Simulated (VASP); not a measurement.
Here is a VASP 6.6.1 calculation.

File POSCAR:

```
H
1.0
    8.0000000000      0.0000000000      0.0000000000
    0.0000000000      8.0000000000      0.0000000000
    0.0000000000      0.0000000000      8.0000000000
H
2
Direct
    0.5000000000      0.5000000000      0.4425000000
    0.5000000000      0.5000000000      0.5575000000
```

INCAR.step1

```
SYSTEM = H
  ALGO = Normal
  EDIFF = 1E-5
  ENCUT = 440
  GGA = PE
  GGA_COMPAT = .FALSE.
  ISMEAR = 0
  LASPH = .TRUE.
  LCHARG = .FALSE.
  LREAL = .FALSE.
  LWAVE = .TRUE.
  NBANDS = 8
  NELM = 120
  NELMDL = -8
  PREC = Accurate
  SIGMA = 0.01
```

File INCAR.step2:

```
SYSTEM = H
  ALGO = Normal
  EDIFF = 1E-6
  ENCUT = 440
  GGA_COMPAT = .FALSE.
  ISIF = 2
  ISMEAR = 0
  ISTART = 1
  LASPH = .TRUE.
  LCHARG = .TRUE.
  LELF = .TRUE.
  LMIXTAU = .TRUE.
  LREAL = .FALSE.
  LVHAR = .TRUE.
  LWAVE = .FALSE.
  METAGGA = R2SCAN
  NBANDS = 8
  NELM = 120
  PREC = Accurate
  SIGMA = 0.01
```

KPOINTS

```
k-points
0
G
  1 1 1
  0 0 0
```

Potentials or basis: VASP PAW PBE potentials, release 64 (H).

The run is started by

```sh
$ cat potpaw_PBE.64/H/POTCAR > POTCAR
$ cp INCAR.step1 INCAR
$ mpirun -np 1 vasp_gam > vasp.out
$ cp INCAR.step2 INCAR
$ mpirun -np 1 vasp_gam > vasp.out
```

Q: Predict the gap between the frontier levels.

A: 10.13 eV.

Q: Estimate the largest force.

A: 3.810 eV/Å.

Forces on the atoms (eV/Å):
```
H    0.000  0.000  3.810
H    0.000  0.000 -3.810
```

Caveat: the PAW data sets were made with another functional, which shifts forces and pressure a little.

Cost: the r2SCAN single point behind this (2 atoms in its input) took 2.3 min of wall time on one MPI rank of AMD EPYC 7R43 (Zen 3). The host was shared with other jobs, which can slow a run.
